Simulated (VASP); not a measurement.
Here is a VASP 6.6.1 calculation.

The input INCAR:

```
PREC = Accurate
ENCUT = 750
EDIFF = 1E-6
ISMEAR = 0
SIGMA = 0.01
LREAL = F
LASPH = T
NELM = 120
ALGO = Normal
ISIF = 2
LWAVE = F
LCHARG = T
GGA = PE
LELF = T
LVHAR = T
NBANDS = 13
GGA_COMPAT = F
```

Contents of KPOINTS:

```
Automatic mesh
0
Gamma
  2 2 2
```

File POSCAR:

```
Li2O
1.0
    0.0000000000      2.2728699200      2.2728699200
    2.2728699200      0.0000000000      2.2728699200
    2.2728699200      2.2728699200      0.0000000000
O Li
1 2
Direct
    0.0000000000      0.0000000000      0.0000000000
    0.2500000000      0.2500000000      0.2500000000
    0.7500000000      0.7500000000      0.7500000000
```

Potentials or basis: VASP PAW PBE potentials, release 64 (O, Li_sv).

The run is started by

```sh
$ cat potpaw_PBE.64/O/POTCAR potpaw_PBE.64/Li_sv/POTCAR > POTCAR
$ mpirun -np 1 vasp_std > vasp.out
```

Question: Predict the band gap on the k mesh.

Answer: 4.88 eV, indirect (least direct gap 5.48 eV).

Question: What does it give for the pressure?

Answer: 7.2 GPa.

Caveat: the k points lie up to 1.20 Å⁻¹ apart. A k mesh can miss the band edges.

Run time: the PBE single point behind this (3 atoms in its input) took 2.8 s of wall time on one MPI rank of Intel Xeon 6975P-C (Granite Rapids). The host was shared with other jobs, which can slow a run.
